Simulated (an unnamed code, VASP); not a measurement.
One calculation of BN, two programs

```
B N
1.0
     2.21463    0.00000    0.00000
    -1.10732    2.15498    0.00000
     0.00000    0.00000    7.20975
B N
2 2
Direct
  0.32187 0.64375 0.25000
  0.67813 0.35625 0.75000
  0.35589 0.71177 0.75000
  0.64411 0.28823 0.25000
```

Change from the starting cell: normal strain along x -0.1100, normal strain along z +0.1100.

Alike in both runs: functional LDA; k mesh 12 × 12 × 4; occupations gaussian, width 0.05 eV; no spin polarisation.

The unnamed code relaxed the structure, and its values are those at the end. VASP's run is a single point on that final structure, the one shown.

|  | VASP | unnamed code |
| --- | --- | --- |
| version | VASP 6.6.1 | unnamed code |
| potentials or method | VASP PAW LDA potentials, release 64 (B, N), cutoff 520 eV | scalar-relativistic, plane waves, PAW |
| valence electrons in the cell | 16 | 16 |

VASP gave:

| Quantity | Value |
| --- | --- |
| gap on the k mesh at the Fermi level (eV) | 3.57 |
| least direct gap on the mesh (eV) | 3.95 |
| pressure (GPa) | 50.9 |
| rms of the force components (eV/Å) | 0.006 |

Task: Which values does the unnamed code return?

Result: gap on the k mesh at the Fermi level (eV): 3.58; least direct gap on the mesh (eV): 3.96; pressure (GPa): 50.4; rms of the force components (eV/Å): 0.001.

LDA's correlation is that of Perdew and Zunger in VASP and of Perdew and Wang (1992) in the unnamed code. Both programs put the cell under a high pressure, so it lies far from rest at this level. The unnamed code's warnings: stress scf threshold loose.

Time and hardware:

- unnamed code: 10 s of wall time on 1 thread of an Intel Xeon 6975P-C (Granite Rapids), started by `dft run input.yaml --threads 1 --pin off --max-ram 2048MiB --backend cpu --events-out ev --progress --plain --runs-dir out`.

Each time is that of a single run on a host shared with other jobs, which can slow it. The unnamed code's time covers its whole relaxation, of 5 steps. The unnamed code was a development build. These times show the scale of the cost.
